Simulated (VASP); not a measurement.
# SiHg (Pm-3m) in VASP: single point with PBE

Aim: the single point of SiHg with PBE.

All numbers are computed with VASP 6.6.1; they aren't measurements. Logs are shortened: lines on timing, memory, paths and dates and some standing lists are left out, and cuts for length are marked.

## Step 1: The cell of the first run

The structure is cubic, space group Pm-3m (No. 221). Conventional cell: a = 3.386 Å, b = 3.386 Å, c = 3.386 Å, α = 90.00°, β = 90.00°, γ = 90.00°. Si (site symmetry m-3m) has 8 Hg at 2.93 Å and 6 Si at 3.39 Å within 3.9 Å. Within 3.9 Å of Hg (site symmetry m-3m) lie 8 Si at 2.93 Å and 6 Hg at 3.39 Å.

## Step 2: Single point, PBE

POSCAR

```
SiHg
1.0
    3.3856940000      0.0000000000      0.0000000000
    0.0000000000      3.3856940000      0.0000000000
    0.0000000000      0.0000000000      3.3856940000
Si Hg
1 1
Direct
    0.0000000000      0.0000000000      0.0000000000
    0.5000000000      0.5000000000      0.5000000000
```

INCAR.step1

```
ALGO = Normal
EDIFF = 1E-6
ENCUT = 400
GGA = PE
GGA_COMPAT = False
ISIF = 2
ISMEAR = -1
LASPH = True
LCHARG = True
LORBIT = 11
LREAL = False
LWAVE = False
NBANDS = 15
NEDOS = 2001
NELM = 120
PREC = Accurate
SIGMA = 0.087
```

KPOINTS.step1

```
k-points
0
Gamma
  10 10 10
```

INCAR.step2

```
ALGO = Normal
EDIFF = 1E-6
ENCUT = 400
GGA = PE
GGA_COMPAT = False
ICHARG = 11
ISIF = 2
ISMEAR = -5
LASPH = True
LCHARG = False
LORBIT = 11
LREAL = False
LWAVE = False
NBANDS = 15
NEDOS = 2001
NELM = 120
PREC = Accurate
SIGMA = 0.087
```

KPOINTS.step2

```
k-points
0
Gamma
  15 15 15
```

Potentials or basis: VASP PAW PBE potentials, release 64 (Si, Hg).

On the command line:

```console
$ cat potpaw_PBE.64/Si/POTCAR potpaw_PBE.64/Hg/POTCAR > POTCAR
$ cp INCAR.step1 INCAR
$ cp KPOINTS.step1 KPOINTS
$ mpirun -np 1 vasp_std > vasp.out
$ cp INCAR.step2 INCAR
$ cp KPOINTS.step2 KPOINTS
$ mpirun -np 1 vasp_std > vasp.out
```

OUTCAR:

```text
EDIFF = 1E-6
   ENCUT = 400
   GGA = PE
   ICHARG = 11
   ISIF = 2
   ISMEAR = -5
   LASPH = True
   LORBIT = 11
   LREAL = False
   NELM = 120
   PREC = Accurate

 ion  position               nearest neighbor table
   1  0.000  0.000  0.000-   2 2.93   2 2.93   2 2.93   2 2.93   2 2.93   2 2.93   2 2.93   2 2.93

   2  0.500  0.500  0.500-   1 2.93   1 2.93   1 2.93   1 2.93   1 2.93   1 2.93   1 2.93   1 2.93

  LATTYP: Found a simple cubic cell.
 ALAT       =     3.3856940000

  Lattice vectors:

 A1 = (   3.3856940000,   0.0000000000,   0.0000000000)
 A2 = (   0.0000000000,   3.3856940000,   0.0000000000)
 A3 = (   0.0000000000,   0.0000000000,   3.3856940000)

Analysis of symmetry for initial positions (statically):
=====================================================================
 Subroutine PRICEL returns:
 Original cell was already a primitive cell.

 Routine SETGRP: Setting up the symmetry group for a
 simple cubic supercell.

 Subroutine GETGRP returns: Found 48 space group operations
 (whereof 48 operations were pure point group operations)
 out of a pool of 48 trial point group operations.

The static configuration has the point symmetry O_h .

Analysis of symmetry for dynamics (positions and initial velocities):
=====================================================================
 Subroutine PRICEL returns:
 Original cell was already a primitive cell.

 Routine SETGRP: Setting up the symmetry group for a
 simple cubic supercell.

 Subroutine GETGRP returns: Found 48 space group operations
 (whereof 48 operations were pure point group operations)
 out of a pool of 48 trial point group operations.

The dynamic configuration has the point symmetry O_h .

 Subroutine INISYM returns: Found 48 space group operations
 (whereof 48 operations are pure point group operations),
 and found     1 'primitive' translations

----------------------------------------------------------------------------------------

                                     Primitive cell

  volume of cell :      38.8100

  direct lattice vectors                    reciprocal lattice vectors
     3.385694000  0.000000000  0.000000000     0.295360419  0.000000000  0.000000000
     0.000000000  3.385694000  0.000000000     0.000000000  0.295360419  0.000000000
     0.000000000  0.000000000  3.385694000     0.000000000  0.000000000  0.295360419

  length of vectors
     3.385694000  3.385694000  3.385694000     0.295360419  0.295360419  0.295360419

  position of ions in fractional coordinates (direct lattice)
     0.000000000  0.000000000  0.000000000
     0.500000000  0.500000000  0.500000000

[... 98 lines left out ...]
     AMIX_MAG =   1.60;   BMIX_MAG =  1.00
  volume/ion in A,a.u.               =      19.40       130.95
  Fermi-wavevector in a.u.,A,eV,Ry     =   1.218430  2.302498 20.198812  1.484571
  Thomas-Fermi vector in A             =   2.353716
   LORBIT       =     11    0 simple, 1 ext, 2 COOP (PROOUT), +10 PAW based schemes
   GGA     = PE    functional components
   LHFCALC =     F    Hartree Fock is set to
   AEXX    =    0.0000 exact exchange contribution
   IVDW    =     0    specifies the selected vdW correction
   LEPSILON=     F    determine dielectric tensor
   LRPA    =     F    only Hartree local field effects (RPA)
 non-spin polarized calculation
 Fermi weights with tetrahedron method with Bloechl corrections
  energy-cutoff  :      400.00
  volume of cell :       38.81
 maximum number of plane-waves:       739
 NGX is ok and might be reduce to    24

 number of electron      16.0000009 magnetization

 Free energy of the ion-electron system (eV)
  ---------------------------------------------------
  ext. energy  EPLUGINS =         0.00000000
  ---------------------------------------------------
  free energy    TOTEN  =        -4.25853356 eV

  energy without entropy =       -4.25853356  energy(sigma->0) =       -4.25853356

 E-fermi :   5.7522     XC(G=0): -11.0145

 val. band max:        5.7542215056   @ k =   0.4667   0.4667   0.4667
 cond. band min:       5.6343531790   @ k =   0.2667   0.2000   0.2000
 fundamental gap:     -0.1198683265
 Fermi energy:         5.7522044002

 k-point     1 :       0.0000    0.0000    0.0000
  band No.  band energies     occupation
      1      -5.9349      2.00000
      2      -2.2762      2.00000
      3      -2.2762      2.00000
      4      -1.2524      2.00000
      5      -1.2524      2.00000
      6      -1.2524      2.00000
      7       6.4648     -0.14408
      8       6.4648      0.00000
      9       6.4648      0.00000
     10       7.0312      0.00000
     11      11.7388      0.00000
     12      11.7388      0.00000
     13      19.3617      0.00000
     14      19.3623      0.00000
[... 401 lines left out ...]
      2      -2.2184      2.00000
      3      -1.8603      2.00000
      4      -1.5892      2.00000
      5      -1.4853      2.00000
      6      -1.3602      2.00000
      7       1.6318      2.00000
      8       4.9449      2.03973
      9       8.5738      0.00000
     10       9.3326      0.00000
     11      11.6576      0.00000
     12      13.8834      0.00000
     13      14.2662      0.00000
     14      15.5977      0.00000
     15      17.9875      0.00000

 [... further k-points ...]

------------------------ aborting loop because EDIFF is reached ----------------------------------------

  FORCE on cell =-STRESS in cart. coord.  units (eV):
  Direction    XX          YY          ZZ          XY          YZ          ZX
  --------------------------------------------------------------------------------------
  -------------------------------------------------------------------------------------
  Total        1.0757199      1.0757199      1.0757199      0.0000000     -0.0000000      0.0000000
  in kB       44.4085565     44.4085565     44.4085565      0.0000000     -0.0000000      0.0000000
  external PRESSURE =      44.4085565 kB  Pullay stress =       0.0000000 kB

 VOLUME and BASIS-vectors are now :
 -----------------------------------------------------------------------------
  energy-cutoff  :      400.00
  volume of cell :       38.81
      direct lattice vectors                 reciprocal lattice vectors
     3.385694000  0.000000000  0.000000000     0.295360419  0.000000000  0.000000000
     0.000000000  3.385694000  0.000000000     0.000000000  0.295360419  0.000000000
     0.000000000  0.000000000  3.385694000     0.000000000  0.000000000  0.295360419

 POSITION                                       TOTAL-FORCE (eV/Angst)
 -----------------------------------------------------------------------------------
      0.00000      0.00000      0.00000         0.000000      0.000000      0.000000
      1.69285      1.69285      1.69285         0.000000      0.000000      0.000000
 -----------------------------------------------------------------------------------
    total drift:                                0.000000     -0.000000     -0.000000

  FREE ENERGIE OF THE ION-ELECTRON SYSTEM (eV)
  ---------------------------------------------------
  free  energy   TOTEN  =        -4.2585335551 eV

  energy  without entropy=       -4.2585335551  energy(sigma->0) =       -4.25853356

 total charge

# of ion       s       p       d       tot
------------------------------------------
    1        0.930   0.588   0.000   1.518
    2        0.851   0.397   9.283  10.531
--------------------------------------------------
tot          1.781   0.985   9.283  12.049
```

OUTCAR.step1:

```text
EDIFF = 1E-6
   ENCUT = 400
   GGA = PE
   ISIF = 2
   ISMEAR = -1
   LASPH = True
[... 658 lines left out ...]
    total drift:                                0.000000     -0.000000     -0.000000

  FREE ENERGIE OF THE ION-ELECTRON SYSTEM (eV)
  ---------------------------------------------------
  free  energy   TOTEN  =        -4.2628469845 eV

  energy  without entropy=       -4.2377047381  energy(sigma->0) =       -4.25027586

 total charge

# of ion       s       p       d       tot
------------------------------------------
    1        0.930   0.586   0.000   1.516
    2        0.855   0.397   9.282  10.534
--------------------------------------------------
tot          1.785   0.983   9.282  12.050
```

It took 22 s on 1 thread of Intel Xeon (Emerald Rapids), shared host; peak memory 0.17 GiB.

What came out:

| Quantity | Value |
| --- | --- |
| Valence electrons inside the program's atomic spheres | Si 1.52; Hg 10.53 |

Caveat: spin-orbit coupling is left out, which moves the levels of the heavy elements.
